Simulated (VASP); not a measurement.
# Ta2C (P-3m1) in VASP: single point with r2SCAN

Aim: the single point of Ta2C with r2SCAN.

All numbers are computed with VASP 6.6.1; they aren't measurements. Logs are shortened: lines on timing, memory, paths and dates and some standing lists are left out, and cuts for length are marked.

## 1. The cell of the first run

Symmetry: P-3m1, No. 164, trigonal system. The conventional cell has a = 3.048 Å, b = 3.048 Å, c = 4.841 Å, α = 90.00°, β = 90.00°, γ = 120.00°. Ta (site symmetry 3m) has 3 C at 2.15 Å within 2.8 Å. C (site symmetry -3m) has 6 Ta at 2.15 Å within 2.8 Å.

## 2. Single point, r2SCAN

POSCAR reads:

```
Ta2C
1.0
    3.0479734190      0.0000000000      0.0000000000
   -1.5239867095      2.6396224109      0.0000000000
    0.0000000000      0.0000000000      4.8411325800
Ta C
2 1
Direct
    0.3333333333      0.6666666667      0.2563988711
    0.6666666667      0.3333333333      0.7436011289
    0.0000000000      0.0000000000      0.0000000000
```

INCAR.step1 reads:

```
SYSTEM = Ta2C
PREC = Accurate
ENCUT = 770
ISMEAR = -1
SIGMA = 0.1
LREAL = .FALSE.
LASPH = .TRUE.
NELM = 120
NBANDS = 22
GGA = PE
ALGO = Normal
EDIFF = 1E-5
LWAVE = .TRUE.
LCHARG = .FALSE.
GGA_COMPAT = .FALSE.
```

INCAR.step2 reads:

```
SYSTEM = Ta2C
PREC = Accurate
ENCUT = 770
EDIFF = 1E-6
ISMEAR = -1
SIGMA = 0.1
LREAL = .FALSE.
LASPH = .TRUE.
NELM = 120
ALGO = Normal
ISIF = 2
LWAVE = .FALSE.
LCHARG = .FALSE.
METAGGA = R2SCAN
LMIXTAU = .TRUE.
NBANDS = 22
ISTART = 1
GGA_COMPAT = .FALSE.
```

KPOINTS reads:

```
regular mesh
0
G
  12 12 7
  0 0 0
```

Potentials or basis: VASP PAW PBE potentials, release 64 (Ta_sv_GW, C).

Started as:

```console
> cat potpaw_PBE.64/Ta_sv_GW/POTCAR potpaw_PBE.64/C/POTCAR > POTCAR
> cp INCAR.step1 INCAR
> mpirun -np 1 vasp_std > vasp.out
> cp INCAR.step2 INCAR
> mpirun -np 1 vasp_std > vasp.out
```

OUTCAR:

```text
SYSTEM = Ta2C
   PREC = Accurate
   ENCUT = 770
   EDIFF = 1E-6
   ISMEAR = -1
   LREAL = .FALSE.
   LASPH = .TRUE.
   NELM = 120
   ISIF = 2
   METAGGA = R2SCAN
   ISTART = 1

 ion  position               nearest neighbor table
   1  0.333  0.667  0.256-   3 2.15   3 2.15   3 2.15   2 2.94   2 2.94   2 2.94   2 3.04   2 3.04
                             2 3.04
   2  0.667  0.333  0.744-   3 2.15   3 2.15   3 2.15   1 2.94   1 2.94   1 2.94   1 3.04   1 3.04
                             1 3.04
   3  0.000  0.000  0.000-   1 2.15   2 2.15   1 2.15   2 2.15   1 2.15   2 2.15

  LATTYP: Found a hexagonal cell.
 ALAT       =     3.0479734190
 C/A-ratio  =     1.5883119419

  Lattice vectors:

 A1 = (   3.0479734190,   0.0000000000,   0.0000000000)
 A2 = (  -1.5239867095,   2.6396224109,   0.0000000000)
 A3 = (   0.0000000000,   0.0000000000,   4.8411325800)

Analysis of symmetry for initial positions (statically):
=====================================================================
 Subroutine PRICEL returns:
 Original cell was already a primitive cell.

 Routine SETGRP: Setting up the symmetry group for a
 hexagonal supercell.

 Subroutine GETGRP returns: Found 12 space group operations
 (whereof 12 operations were pure point group operations)
 out of a pool of 24 trial point group operations.

The static configuration has the point symmetry D_3d.

Analysis of symmetry for dynamics (positions and initial velocities):
=====================================================================
 Subroutine PRICEL returns:
 Original cell was already a primitive cell.

 Routine SETGRP: Setting up the symmetry group for a
 hexagonal supercell.

 Subroutine GETGRP returns: Found 12 space group operations
 (whereof 12 operations were pure point group operations)
 out of a pool of 24 trial point group operations.

The dynamic configuration has the point symmetry D_3d.

 Subroutine INISYM returns: Found 12 space group operations
 (whereof 12 operations are pure point group operations),
 and found     1 'primitive' translations

----------------------------------------------------------------------------------------

                                     Primitive cell

  volume of cell :      38.9493

  direct lattice vectors                    reciprocal lattice vectors
     3.047973419  0.000000000  0.000000000     0.328086851  0.189421032  0.000000000
    -1.523986709  2.639622411  0.000000000     0.000000000  0.378842063  0.000000000
     0.000000000  0.000000000  4.841132580     0.000000000  0.000000000  0.206563234

  length of vectors
     3.047973419  3.047973419  4.841132580     0.378842063  0.378842063  0.206563234

  position of ions in fractional coordinates (direct lattice)
     0.333333333  0.666666667  0.256398871
     0.666666667  0.333333333  0.743601129
     0.000000000  0.000000000  0.000000000

  ion indices of the primitive-cell ions
   primitive index   ion index
                 1           1
                 2           2
                 3           3

----------------------------------------------------------------------------------------

 KPOINTS: regular mesh

Automatic generation of k-mesh.
 Grid dimensions read from file:
 generate k-points for:   12   12    7

 Generating k-lattice:

  Cartesian coordinates                     Fractional coordinates (reciprocal lattice)
     0.027340571  0.015785086  0.000000000     0.083333333  0.000000000  0.000000000
     0.000000000  0.031570172  0.000000000     0.000000000  0.083333333  0.000000000
     0.000000000  0.000000000  0.029509033     0.000000000  0.000000000  0.142857143

  Length of vectors
     0.031570172  0.031570172  0.029509033

  Shift w.r.t. Gamma in fractional coordinates (k-lattice)
     0.000000000  0.000000000  0.000000000

 Subroutine IBZKPT returns following result:
 ===========================================

 Found    112 irreducible k-points:

 Following reciprocal coordinates:
            Coordinates               Weight
  0.000000  0.000000  0.000000      1.000000
  0.083333  0.000000  0.000000      6.000000
  0.166667 -0.000000  0.000000      6.000000
  0.250000  0.000000  0.000000      6.000000
  0.333333 -0.000000  0.000000      6.000000
  0.416667  0.000000  0.000000      6.000000
[... 16 lines left out ...]
  0.166667 -0.000000  0.142857      6.000000
  0.000000  0.166667  0.142857      6.000000
 [... further k-points ...]
   k-points           NKPTS =    112   k-points in BZ     NKDIM =    112   number of bands    NBANDS=     22
   number of dos      NEDOS =    301   number of ions     NIONS =      3
   total plane-waves  NPLWV =  37632
   dimension x,y,z NGX =    28 NGY =   28 NGZ =   48
   dimension x,y,z NGXF=    56 NGYF=   56 NGZF=   96
   ions per type =               2   1
   NGX,Y,Z   is equivalent  to a cutoff of  15.27, 15.27, 16.48 a.u.
   NGXF,Y,Z  is equivalent  to a cutoff of  30.54, 30.54, 32.97 a.u.
 SYSTEM =  Ta2C
   PREC   = accura    normal or accurate (medium, high low for compatibility)
   ISTART =      1    job   : 0-new  1-cont  2-samecut
   ICHARG =      0    charge: 1-file 2-atom 10-const
   ISPIN  =      1    spin polarized calculation?
   LNONCOLLINEAR =      F non collinear calculations
   LSORBIT =      F    spin-orbit coupling
   LASPH  =      T    aspherical Exc in radial PAW
   ENCUT  =  770.0 eV  56.59 Ry    7.52 a.u.   6.90  6.90 10.95*2*pi/ulx,y,z
   NELM   =    120;   NELMIN=  2; NELMDL=  0     # of ELM steps
   EDIFF  = 0.1E-05   stopping-criterion for ELM
   LREAL  =      F    real-space projection
   EDIFFG = 0.1E-04   stopping-criterion for IOM
   NSW    =      0    number of steps for IOM
   IBRION =     -1    ionic relax: 0-MD 1-quasi-New 2-CG
   NFREE  =      0    steps in history (QN), initial steepest desc. (CG)
   ISIF   =      2    stress and relaxation
   ISYM   =      2    0-nonsym 1-usesym 2-fastsym
   POTIM  = 0.5000    time-step for ionic-motion
   TEBEG  =    0.0;   TEEND  =   0.0 temperature during run
   PSTRESS=    0.0 pullay stress
   NELECT =      30.0000    total number of electrons
   NUPDOWN=      -1.0000    fix difference up-down
   EMIN   =  10.00;   EMAX   =-10.00  energy-range for DOS
   EFERMI =   0.00;   METHOD = LEGACY
   ISMEAR =    -1;   SIGMA  =   0.10  broadening in eV -4-tet -1-fermi 0-gaus
   EFERMI_NEDOS =   21; number of points for ismear=-14 and -15
   IALGO  =     38    algorithm
   IMIX   =      4    mixing-type and parameters
     AMIX     =   0.40;   BMIX     =  1.00
     AMIX_MAG =   1.60;   BMIX_MAG =  1.00
  volume/ion in A,a.u.               =      12.98        87.61
  Fermi-wavevector in a.u.,A,eV,Ry     =   1.500659  2.835834 30.640001  2.251977
  Thomas-Fermi vector in A             =   2.612130
   LORBIT       =      0    0 simple, 1 ext, 2 COOP (PROOUT), +10 PAW based schemes
   METAGGA = R2SCAN    functional components
   LHFCALC =     F    Hartree Fock is set to
   AEXX    =    0.0000 exact exchange contribution
   IVDW    =     0    specifies the selected vdW correction
   LEPSILON=     F    determine dielectric tensor
   LRPA    =     F    only Hartree local field effects (RPA)
 non-spin polarized calculation
  energy-cutoff  :      770.00
  volume of cell :       38.95
 maximum number of plane-waves:      1905
   NGX = 13   NGY = 13   NGZ = 21

 number of electron      29.9999999 magnetization

 Free energy of the ion-electron system (eV)
  ---------------------------------------------------
  ext. energy  EPLUGINS =         0.00000000
  ---------------------------------------------------
  free energy    TOTEN  =      -114.08244762 eV

  energy without entropy =     -114.06018392  energy(sigma->0) =     -114.07131577

 E-fermi :  11.7342     XC(G=0): -14.5441

 val. band max:       11.7261899240   @ k =   0.0000   0.0000   0.2857
 cond. band min:      11.7379771333   @ k =  -0.0833   0.3333   0.2857
 fundamental gap:      0.0117872093
 Fermi energy:        11.7342137838

 k-point     1 :       0.0000    0.0000    0.0000
  band No.  band energies     occupation
      1     -58.0878      2.00000
      2     -57.9900      2.00000
      3     -24.4676      2.00000
      4     -23.5780      2.00000
      5     -23.5780      2.00000
      6     -23.4372      2.00000
[... 14 lines left out ...]
     21      14.5845      0.00000
     22      19.7792      0.00000

 k-point     2 :       0.0833    0.0000    0.0000
  band No.  band energies     occupation
      1     -58.0829      2.00000
      2     -57.9881      2.00000
      3     -24.4432      2.00000
      4     -23.6315      2.00000
      5     -23.5965      2.00000
      6     -23.4893      2.00000
[... 14 lines left out ...]
     21      15.4749      0.00000
     22      20.0347      0.00000

 k-point     3 :       0.1667   -0.0000    0.0000
  band No.  band energies     occupation
      1     -58.0694      2.00000
      2     -57.9831      2.00000
      3     -24.3733      2.00000
      4     -23.7760      2.00000
      5     -23.6443      2.00000
      6     -23.6275      2.00000
[... 14 lines left out ...]
     21      17.0112      0.00000
     22      19.8655      0.00000

 k-point     4 :       0.2500    0.0000    0.0000
  band No.  band energies     occupation
      1     -58.0500      2.00000
      2     -57.9771      2.00000
      3     -24.2682      2.00000
      4     -23.9707      2.00000
      5     -23.8070      2.00000
      6     -23.7051      2.00000
[... 14 lines left out ...]
     21      18.4691      0.00000
     22      19.4505      0.00000

 k-point     5 :       0.3333   -0.0000    0.0000
  band No.  band energies     occupation
      1     -58.0290      2.00000
      2     -57.9726      2.00000
      3     -24.1753      2.00000
      4     -24.1317      2.00000
      5     -23.9777      2.00000
      6     -23.7627      2.00000
[... 417 lines left out ...]
 k-point    22 :       0.0000    0.0833    0.1429
  band No.  band energies     occupation
      1     -58.0784      2.00000
      2     -57.9927      2.00000
      3     -24.3950      2.00000
      4     -23.6278      2.00000
      5     -23.5863      2.00000
      6     -23.5046      2.00000
[... 14 lines left out ...]
     21      15.9857      0.00000
     22      19.3150      0.00000

 k-point    23 :       0.1667   -0.0000    0.1429
  band No.  band energies     occupation
      1     -58.0652      2.00000
      2     -57.9873      2.00000
      3     -24.3338      2.00000
      4     -23.7560      2.00000
      5     -23.6693      2.00000
      6     -23.6394      2.00000
[... 14 lines left out ...]
     21      16.8598      0.00000
     22      19.5177      0.00000

 k-point    24 :       0.0000    0.1667    0.1429
  band No.  band energies     occupation
      1     -58.0652      2.00000
      2     -57.9873      2.00000
      3     -24.3376      2.00000
      4     -23.7694      2.00000
      5     -23.6420      2.00000
      6     -23.6311      2.00000
[... 14 lines left out ...]
     21      17.6556      0.00000
     22      18.7718      0.00000

 [... further k-points ...]
[... 5 lines left out ...]
  --------------------------------------------------------------------------------------
  -------------------------------------------------------------------------------------
  Total        4.5217349      4.5217349      4.6429136      0.0000000      0.0000000      0.0000000
  in kB      186.0011882    186.0011882    190.9858655      0.0000000      0.0000000      0.0000000
  external PRESSURE =     187.6627473 kB  Pullay stress =       0.0000000 kB

 VOLUME and BASIS-vectors are now :
 -----------------------------------------------------------------------------
  energy-cutoff  :      770.00
  volume of cell :       38.95
      direct lattice vectors                 reciprocal lattice vectors
     3.047973419  0.000000000  0.000000000     0.328086851  0.189421032  0.000000000
    -1.523986709  2.639622411  0.000000000     0.000000000  0.378842063  0.000000000
     0.000000000  0.000000000  4.841132580     0.000000000  0.000000000  0.206563234

 POSITION                                       TOTAL-FORCE (eV/Angst)
 -----------------------------------------------------------------------------------
     -0.00000      1.75975      1.24126        -0.000000      0.000000      0.022901
      1.52399      0.87987      3.59987         0.000000     -0.000000     -0.022901
      0.00000      0.00000      0.00000        -0.000000      0.000000      0.000000
 -----------------------------------------------------------------------------------
    total drift:                                0.000000     -0.000000      0.000000

  FREE ENERGIE OF THE ION-ELECTRON SYSTEM (eV)
  ---------------------------------------------------
  free  energy   TOTEN  =      -114.0824476248 eV

  energy  without entropy=     -114.0601839206  energy(sigma->0) =     -114.07131577
```

Run time: 9.6 min. Hardware: 1 thread of Intel Xeon Platinum 8488C (Sapphire Rapids), shared host; peak memory 0.32 GiB.

What came out:

* Free energy: -114.0824 eV
* Pressure: 18.8 GPa
* Largest force: 0.023 eV/Å
* Band gap on the k mesh: zero (bands 15 and 16 overlap by 0.78 eV)

Forces in eV/Å, atoms in the order of the input:
```
Ta   0.000  0.000  0.023
Ta   0.000  0.000 -0.023
C    0.000  0.000  0.000
```

Caveat: the cell stands under pressure; the PAW data sets were made with another functional, which shifts forces and pressure a little; spin-orbit coupling is left out, which moves the levels of the heavy elements.
